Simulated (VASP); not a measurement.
Mg7Se:

```xyz
8
Lattice="6.3022 0.0000 0.0000 -3.1511 5.4579 0.0000 0.0000 0.0000 5.2979" Properties=species:S:1:pos:R:3 pbc="T T T"
Mg    3.1511    0.0053    2.6489
Mg    4.7221    2.7263    2.6489
Mg    1.5801    2.7263    2.6489
Mg   -1.5689    4.5444    0.0000
Mg    1.5689    4.5444    0.0000
Mg    0.0000    1.8270    0.0000
Mg    3.1511    1.8193    0.0000
Se    0.0000    0.0000    2.6489
```

The cell was generated, and may not be a known phase.

```yaml
Program: VASP 6.6.1
Task: relaxation of cell and atoms
Functional: PBE
Potentials_or_basis: VASP PAW PBE potentials, release 64 (Mg, Se)
Cutoff: 600 eV
k_mesh: 3 × 3 × 3
Occupations: gaussian, width 0.2 eV
Spin: no spin polarisation
```

At the start: pressure -0.8 GPa; volume 22.78 Å³/atom.

Problem. How do energy, volume and symmetry change on relaxing?

Solution. Over 4 steps the energy falls by 11.4 meV/atom and the volume is 22.31 Å³/atom (-2.0 %); space group P-6m2 (No. 187, to 0.1 Å) before and after.

Step by step:
| step | energy change (eV) | largest force (eV/Å) | pressure (GPa) | volume (Å³) |
| --- | --- | --- | --- | --- |
| 1 | 0.0000 | 0.0912 | -0.77 | 182.23 |
| 2 | -0.0522 | 0.0682 | -0.10 | 179.33 |
| 3 | -0.0753 | 0.0750 | 0.76 | 176.04 |
| 4 | -0.0912 | 0.0545 | 0.28 | 178.50 |

Final structure:
```cif
data_structure
_symmetry_space_group_name_H-M 'P 1'
_symmetry_Int_Tables_number 1
_cell_length_a 6.1370
_cell_length_b 6.1370
_cell_length_c 5.4727
_cell_angle_alpha 90.000
_cell_angle_beta 90.000
_cell_angle_gamma 120.000
_cell_volume 178.50
loop_
_atom_site_label
_atom_site_type_symbol
_atom_site_fract_x
_atom_site_fract_y
_atom_site_fract_z
_atom_site_occupancy
Mg1 Mg 0.50157 0.00314 0.50000 1
Mg2 Mg 0.99686 0.49843 0.50000 1
Mg3 Mg 0.50157 0.49843 0.50000 1
Mg4 Mg 0.16627 0.83373 0.00000 1
Mg5 Mg 0.66747 0.83373 0.00000 1
Mg6 Mg 0.16627 0.33253 0.00000 1
Mg7 Mg 0.66667 0.33333 0.00000 1
Se1 Se 0.00000 0.00000 0.50000 1
```

Caveat: the k points lie up to 0.39 Å⁻¹ apart in the final cell, too coarse for converged energies and pressures of a metal; the relaxation stopped at a loose force limit of 0.08 eV/Å, so its end isn't a converged minimum.

Run time: the PBE cell relaxation behind this (8 atoms in its input) took 2.1 min on one MPI rank of Intel Xeon (Emerald Rapids). Command: `mpirun -np 1 vasp_std > vasp.out`. The host was shared with other jobs, which can slow a run.
